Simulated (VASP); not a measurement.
# BaF2 (Fm-3m) in VASP: elastic constants with PBE

Aim: the elastic constants of BaF2 with PBE.

All numbers are computed with VASP 6.6.1; they aren't measurements. Logs are shortened: lines on timing, memory, paths and dates and some standing lists are left out, and cuts for length are marked.

**1. The cell of the first run**

It takes space group Fm-3m (No. 225, cubic). The conventional cell has a = 6.246 Å, b = 6.246 Å, c = 6.246 Å, α = 90.00°, β = 90.00°, γ = 90.00°. Within 3.6 Å of Ba (site symmetry m-3m) lie 8 F at 2.70 Å. Within 3.6 Å of F (site symmetry -43m) lie 4 Ba at 2.70 Å and 6 F at 3.12 Å.

**2. Elastic constants, PBE**

Input file INCAR:

```
SYSTEM = BaF2
  ALGO = Normal
  EDIFF = 1E-8
  ENCUT = 600
  GGA = PE
  GGA_COMPAT = .FALSE.
  IBRION = 6
  ISIF = 3
  ISMEAR = 0
  LASPH = .TRUE.
  LCHARG = .FALSE.
  LREAL = .FALSE.
  LWAVE = .FALSE.
  NELM = 120
  NFREE = 2
  NSW = 1
  POTIM = 0.015
  PREC = Accurate
  SIGMA = 0.01
```

Input file KPOINTS:

```
k-points
0
G
  6 6 6
  0 0 0
```

Input file POSCAR:

```
BaF2
1.0
    0.0000000000      3.1228000000      3.1228000000
    3.1228000000      0.0000000000      3.1228000000
    3.1228000000      3.1228000000      0.0000000000
Ba F
1 2
Direct
    0.0000000000      0.0000000000      0.0000000000
    0.2500000000      0.2500000000      0.2500000000
    0.7500000000      0.7500000000      0.7500000000
```

Potentials or basis: VASP PAW PBE potentials, release 64 (Ba_sv, F).

Launch:

```bash
$ cat potpaw_PBE.64/Ba_sv/POTCAR potpaw_PBE.64/F/POTCAR > POTCAR
$ mpirun -np 1 vasp_std > vasp.out
```

OUTCAR:

```text
SYSTEM = BaF2
   EDIFF = 1E-8
   ENCUT = 600
   GGA = PE
   IBRION = 6
   ISIF = 3
   ISMEAR = 0
   LASPH = .TRUE.
   LREAL = .FALSE.
   NELM = 120
   NFREE = 2
   NSW = 1
   POTIM = 0.015
   PREC = Accurate

 ion  position               nearest neighbor table
   1  0.000  0.000  0.000-   3 2.70   3 2.70   3 2.70   2 2.70   3 2.70   2 2.70   2 2.70   2 2.70

   2  0.250  0.250  0.250-   1 2.70   1 2.70   1 2.70   1 2.70
   3  0.750  0.750  0.750-   1 2.70   1 2.70   1 2.70   1 2.70

  LATTYP: Found a face centered cubic cell.
 ALAT       =     6.2456000000

  Lattice vectors:

 A1 = (   0.0000000000,   3.1228000000,   3.1228000000)
 A2 = (   3.1228000000,   0.0000000000,   3.1228000000)
 A3 = (   3.1228000000,   3.1228000000,   0.0000000000)

Analysis of symmetry for initial positions (statically):
=====================================================================
 Subroutine PRICEL returns:
 Original cell was already a primitive cell.

 Routine SETGRP: Setting up the symmetry group for a
 face centered cubic supercell.

 Subroutine GETGRP returns: Found 48 space group operations
 (whereof 48 operations were pure point group operations)
 out of a pool of 48 trial point group operations.

The static configuration has the point symmetry O_h .

Analysis of symmetry for dynamics (positions and initial velocities):
=====================================================================
 Subroutine PRICEL returns:
 Original cell was already a primitive cell.

 Routine SETGRP: Setting up the symmetry group for a
 face centered cubic supercell.

 Subroutine GETGRP returns: Found 48 space group operations
 (whereof 48 operations were pure point group operations)
 out of a pool of 48 trial point group operations.

The dynamic configuration has the point symmetry O_h .

 Subroutine INISYM returns: Found 48 space group operations
 (whereof 48 operations are pure point group operations),
 and found     1 'primitive' translations

----------------------------------------------------------------------------------------

                                     Primitive cell

  volume of cell :      60.9063

  direct lattice vectors                    reciprocal lattice vectors
     0.000000000  3.122800000  3.122800000    -0.160112719  0.160112719  0.160112719
     3.122800000  0.000000000  3.122800000     0.160112719 -0.160112719  0.160112719
     3.122800000  3.122800000  0.000000000     0.160112719  0.160112719 -0.160112719

  length of vectors
     4.416306113  4.416306113  4.416306113     0.277323365  0.277323365  0.277323365

  position of ions in fractional coordinates (direct lattice)
     0.000000000  0.000000000  0.000000000
     0.250000000  0.250000000  0.250000000
     0.750000000  0.750000000  0.750000000

  ion indices of the primitive-cell ions
   primitive index   ion index
                 1           1
                 2           2
                 3           3

----------------------------------------------------------------------------------------

 KPOINTS: k-points

Automatic generation of k-mesh.
 Grid dimensions read from file:
 generate k-points for:    6    6    6

 Generating k-lattice:
[... 93 lines left out ...]

 number of electron      24.0000013 magnetization

 Free energy of the ion-electron system (eV)
  ---------------------------------------------------
  ext. energy  EPLUGINS =         0.00000000
  ---------------------------------------------------
  free energy    TOTEN  =       -17.12809991 eV

  energy without entropy =      -17.12809991  energy(sigma->0) =      -17.12809991

------------------------ aborting loop because EDIFF is reached ----------------------------------------

  FORCE on cell =-STRESS in cart. coord.  units (eV):
  Direction    XX          YY          ZZ          XY          YZ          ZX
  --------------------------------------------------------------------------------------
  -------------------------------------------------------------------------------------
  Total        0.3531966      0.3531966      0.3531966      0.0000000      0.0000000     -0.0000000
  in kB        9.2910460      9.2910460      9.2910460      0.0000000      0.0000000     -0.0000000
  external PRESSURE =       9.2910460 kB  Pullay stress =       0.0000000 kB
[... 92 lines left out ...]
  FREE ENERGIE OF THE ION-ELECTRON SYSTEM (eV)
  ---------------------------------------------------
  free  energy   TOTEN  =       -17.1189147844 eV

  energy  without entropy=      -17.1189147844  energy(sigma->0) =      -17.11891478

[... ionic steps 4 to 14 ...]

--------------------------------------- Ionic step       15  -------------------------------------------

 number of electron      24.0000013 magnetization

------------------------ aborting loop because EDIFF is reached ----------------------------------------
[... 69 lines left out ...]
--------------------------------------- Ionic step       17  -------------------------------------------

 number of electron      24.0000009 magnetization

 Free energy of the ion-electron system (eV)
  ---------------------------------------------------
  ext. energy  EPLUGINS =         0.00000000
  ---------------------------------------------------
  free energy    TOTEN  =       -17.12776471 eV

  energy without entropy =      -17.12776471  energy(sigma->0) =      -17.12776471

 E-fermi :  -2.0604     XC(G=0):  -8.6006

 val. band max:       -2.1690768870   @ k =   0.0000  -0.1667   0.1667
 cond. band min:       4.5081466299   @ k =   0.0000   0.0000   0.0000
 fundamental gap:      6.6772235169
 Fermi energy:        -2.0603710104

 k-point     1 :       0.0000    0.0000    0.0000
  band No.  band energies     occupation
      1     -25.3179      2.00000
      2     -21.0595      2.00000
      3     -21.0381      2.00000
      4     -10.1863      2.00000
      5     -10.1849      2.00000
      6     -10.1839      2.00000
[... 433 lines left out ...]
      3     -21.1743      2.00000
      4     -10.3941      2.00000
      5     -10.3862      2.00000
      6     -10.2559      2.00000
[... 8 lines left out ...]
     15       7.1836      0.00000
     16       8.0331      0.00000

 [... further k-points ...]
[... 5 lines left out ...]
  --------------------------------------------------------------------------------------
  -------------------------------------------------------------------------------------
  Total        0.3546339      0.3547892      0.3547892      0.0000000      0.0410100      0.0000000
  in kB        9.3288533      9.3329402      9.3329402      0.0000000      1.0787928      0.0000000
  external PRESSURE =       9.3315779 kB  Pullay stress =       0.0000000 kB
[... 18 lines left out ...]
  FREE ENERGIE OF THE ION-ELECTRON SYSTEM (eV)
  ---------------------------------------------------
  free  energy   TOTEN  =       -17.1277647101 eV

  energy  without entropy=      -17.1277647101  energy(sigma->0) =      -17.12776471

 INTERNAL STRAIN TENSORS FROM STRAINED CELLS
 ============================================

 INTERNAL STRAIN TENSOR FOR ION    1 for displacements in x,y,z  (eV/Angst):
          X           Y           Z          XY          YZ          ZX
  --------------------------------------------------------------------------------
  x    -0.00000    -0.00000    -0.00000    -0.00000     0.00000     0.00000
  y     0.00000     0.00000     0.00000    -0.00000    -0.00000     0.00000
  z     0.00000     0.00000     0.00000     0.00000     0.00000     0.00000

 INTERNAL STRAIN TENSORS FROM DISPLACED ATOMS
 ============================================

 INTERNAL STRAIN TENSOR FOR ION    1 for displacements in x,y,z  (eV/Angst):
          X           Y           Z          XY          YZ          ZX
  --------------------------------------------------------------------------------
  x     0.00000     0.00000     0.00000     0.00000     0.00000     0.00000
  y     0.00000     0.00000     0.00000     0.00000     0.00000     0.00000
  z     0.00000     0.00000     0.00000     0.00000     0.00000     0.00000

 INTERNAL STRAIN TENSOR FOR ION    3 for displacements in x,y,z  (eV/Angst):
          X           Y           Z          XY          YZ          ZX
  --------------------------------------------------------------------------------
  x    -0.00000     0.00000     0.00000    -0.00000     2.73508     0.00000
  y     0.00000    -0.00000     0.00000     0.00000    -0.00000     2.73508
  z     0.00000     0.00000    -0.00000     2.73508    -0.00000    -0.00000

 Eigenvectors and eigenvalues of the dynamical matrix
 ----------------------------------------------------

   1 f  =    7.302712 THz    45.884291 2PiTHz  243.592241 cm-1    30.201575 meV
             X         Y         Z           dx          dy          dz
      0.000000  0.000000  0.000000     0.000000   -0.000000   -0.000000
      1.561400  1.561400  1.561400     0.687476   -0.165460   -0.000000
      4.684200  4.684200  4.684200    -0.687476    0.165460    0.000000
[... 43 lines left out ...]
   9 f/i=    0.009122 THz     0.057318 2PiTHz    0.304291 cm-1     0.037727 meV
             X         Y         Z           dx          dy          dz
      0.000000  0.000000  0.000000     0.768400    0.421206    0.129711
      1.561400  1.561400  1.561400     0.284624    0.156019    0.048046
      4.684200  4.684200  4.684200     0.284624    0.156019    0.048046

--------------------------------------------------------------------------------------------------------

 ELASTIC MODULI CONTR FROM IONIC RELAXATION (kBar)
 Direction    XX          YY          ZZ          XY          YZ          ZX
 --------------------------------------------------------------------------------
 XX          -0.0000     -0.0000     -0.0000      0.0000      0.0000      0.0000
 YY          -0.0000     -0.0000      0.0000     -0.0000      0.0000      0.0000
 ZZ          -0.0000      0.0000     -0.0000      0.0000      0.0000     -0.0000
 XY           0.0000     -0.0000      0.0000    -94.9384     -0.0000      0.0000
 YZ           0.0000      0.0000      0.0000     -0.0000    -94.9384     -0.0000
 ZX           0.0000      0.0000     -0.0000      0.0000     -0.0000    -94.9384
 --------------------------------------------------------------------------------

 TOTAL ELASTIC MODULI (kBar)
 Direction    XX          YY          ZZ          XY          YZ          ZX
 --------------------------------------------------------------------------------
 XX         889.0049    407.7650    407.7650      0.0000      0.0000     -0.0000
 YY         407.7650    889.0049    407.7650      0.0000      0.0000      0.0000
 ZZ         407.7650    407.7650    889.0049      0.0000     -0.0000     -0.0000
 XY           0.0000      0.0000      0.0000    242.9063     -0.0000      0.0000
 YZ           0.0000      0.0000     -0.0000     -0.0000    242.9063     -0.0000
 ZX          -0.0000      0.0000     -0.0000      0.0000     -0.0000    242.9063
 --------------------------------------------------------------------------------
```

It took 8.4 min on 1 thread of Intel Xeon Platinum 8488C (Sapphire Rapids), shared host; peak memory 0.27 GiB.

Results:

| Quantity | Value |
| --- | --- |
| Elastic constants C11, C12, C44 | 90, 42, 24 GPa |
| Voigt bulk modulus | 58 GPa |
| Highest phonon frequency at Γ, LO-TO splitting left out | 244 cm⁻¹ |

Phonon frequencies in cm⁻¹ (negative: imaginary):
```tsv
q point	frequencies
(0.000, 0.000, 0.000)	0 0 0 179 179 179 244 244 244
```

Elastic tensor in Voigt notation (GPa, in the Cartesian axes of the cell as first typed):
```
90 42 42  0  0  0
42 90 42  0  0  0
42 42 90  0  0  0
 0  0  0 24  0  0
 0  0  0  0 24  0
 0  0  0  0  0 24
```

Clamped-ion elastic tensor (GPa):
```
90 42 42  0  0  0
42 90 42  0  0  0
42 42 90  0  0  0
 0  0  0 34  0  0
 0  0  0  0 34  0
 0  0  0  0  0 34
```

Pressure term: the cell is under a pressure of 0.93 GPa, the mean of the first three numbers on OUTCAR's first "in kB" line. With IBRION = 6, VASP's tables follow a convention in which the nine constants of the upper-left block (C11, C12, …, C33) lack the cell's pressure, while stability, moduli and sound speeds follow from the slopes of stress against strain, which include it. So 0.93 GPa was added to those nine, and the others, such as C44, are unchanged. That makes C11 90 GPa in place of 89, and the Voigt bulk modulus 58 GPa in place of 57. The table in the OUTCAR excerpt is as VASP printed it.

Caveat: spin-orbit coupling is left out, which moves the levels of the heavy elements.
